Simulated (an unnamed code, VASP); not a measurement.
**K2OsCl4F2 in VASP and in the unnamed code**

File POSCAR:

```
K2OsCl4F2
1.0
   -3.5660870000      3.5660870000      4.4643680000
    3.5660870000     -3.5660870000      4.4643680000
    3.5660870000      3.5660870000     -4.4643680000
K Os F Cl
2 1 2 4
Direct
    0.7500000000      0.2500000000      0.5000000000
    0.2500000000      0.7500000000      0.5000000000
    0.0000000000      0.0000000000      0.0000000000
    0.1999000000      0.1999000000      0.0000000000
    0.8001000000      0.8001000000      0.0000000000
    0.2406000000      0.2406000000      0.4812000000
    0.2406000000      0.7594000000      0.0000000000
    0.7594000000      0.7594000000      0.5188000000
    0.7594000000      0.2406000000      0.0000000000
```

The input INCAR.step1:

```
PREC     = Accurate       # precision mode
ENCUT    = 520            # plane-wave cutoff, eV
ISMEAR   = 1              # smearing method
SIGMA    = 0.0179         # smearing width, eV
LREAL    = False          # projectors in reciprocal space
LASPH    = True           # aspherical terms in the spheres
NELM     = 100            # most SCF steps
NBANDS   = 44             # bands
GGA      = PE             # functional
ALGO     = Normal         # electronic algorithm
EDIFF    = 1E-4           # SCF threshold, eV
LWAVE    = True           # write WAVECAR
LCHARG   = False          # write CHGCAR
```

Contents of INCAR.step2:

```
PREC     = Accurate       # precision mode
ENCUT    = 520            # plane-wave cutoff, eV
EDIFF    = 1E-6           # SCF threshold, eV
ISMEAR   = 1              # smearing method
SIGMA    = 0.0179         # smearing width, eV
LREAL    = False          # projectors in reciprocal space
LASPH    = True           # aspherical terms in the spheres
NELM     = 100            # most SCF steps
ALGO     = Normal         # electronic algorithm
ISIF     = 2              # what is computed and relaxed
LWAVE    = False          # write WAVECAR
LCHARG   = False          # write CHGCAR
METAGGA  = R2SCAN         # meta-GGA
LMIXTAU  = True         
NBANDS   = 44             # bands
ISTART   = 1
```

File KPOINTS:

```
regular mesh
0
Gamma
  5 5 5
```

Input for the unnamed code:

```yaml
crystal:
  lattice:
    - [-3.566087, 3.566087, 4.464368]
    - [3.566087, -3.566087, 4.464368]
    - [3.566087, 3.566087, -4.464368]
  atoms:
    - { symbol: K, position: [0.75, 0.25, 0.5] }
    - { symbol: K, position: [0.25, 0.75, 0.5] }
    - { symbol: Os, position: [0.0, 0.0, 0.0] }
    - { symbol: F, position: [0.1999, 0.1999, 0.0] }
    - { symbol: F, position: [0.8001, 0.8001, 0.0] }
    - { symbol: Cl, position: [0.2406, 0.2406, 0.4812] }
    - { symbol: Cl, position: [0.2406, 0.7594, 0.0] }
    - { symbol: Cl, position: [0.7594, 0.7594, 0.5188] }
    - { symbol: Cl, position: [0.7594, 0.2406, 0.0] }
  symmetry: { tolerance: 0.0003 }
kpoints:
  mp_grid: { grid: [5, 5, 5], shift: [0, 0, 0] }
  band_path:
    path:
      - [0.0, 0.0, 0.0]
      - [0.0, 0.0, 0.5]
      - [0.25, 0.25, 0.25]
      - [0.0, 0.5, 0.0]
      - [0.0, 0.0, 0.0]
      - [0.5, 0.5, -0.5]
      - [0.40951587, 0.59048413, -0.40951587]
      - [-0.40951587, 0.40951587, 0.40951587]
      - [0.0, 0.0, 0.0]
      - [0.0, 0.0, 0.5]
      - [-0.31903175, 0.31903175, 0.5]
    npoints: 6
magnetization:
  spin_polarized: false
scf:
  occupations: { method: cold, width: 0.0179 }
  lower_state_search: "off"
  max_iter: 200
hamiltonian:
  pseudopotentials: { kind: paw }
  xc: r2scan
basis:
  ecutwfc: 500
  fft_grid_basis: typed
output:
  forces: true
  stress: true
  eigenvalues: true
  bader: true
  populations: true
  elf: true
  write_potential: true
  volumetric_format: npy
  dos:
    e_range: [-12, 8]
    de: 0.05
    projected: { site_lists: { Cl: [Cl], F: [F], K: [K], Os: [Os] } }
checkpoint:
  read: saved_state
```

Alike in both runs: task single point; functional r2SCAN; k mesh 5 × 5 × 5; no spin polarisation.

|  | VASP | unnamed code |
| --- | --- | --- |
| version | VASP 6.6.1 | unnamed code |
| potentials or method | VASP PAW PBE potentials, release 64 (K_sv, Os, F, Cl) | PAW plane waves |
| plane-wave cutoff (eV) | 520 | 500 |
| occupations | methfessel-paxton of order 1, width 0.0179 eV | cold, width 0.0179 eV |
| valence electrons in the cell | 68 | 76 |

VASP gave:

```
pressure (GPa)                                                : 1.4
traceless stress, the component that is largest in VASP (GPa) : 8.85
rms of the force components (eV/Å)                            : 1.293
```

Which values does the unnamed code return?

Pressure (GPa): 1.1; traceless stress, the component that is largest in VASP (GPa): 8.11; rms of the force components (eV/Å): 1.166.

VASP's potentials were made for PBE, not for r2SCAN. Atom by atom the forces differ by 0.135 eV/Å (rms over components). VASP's potentials hold 68 valence electrons a cell and the unnamed code's 76, so a difference there can come from the potentials and not from the codes.

Spin-orbit coupling is off throughout.
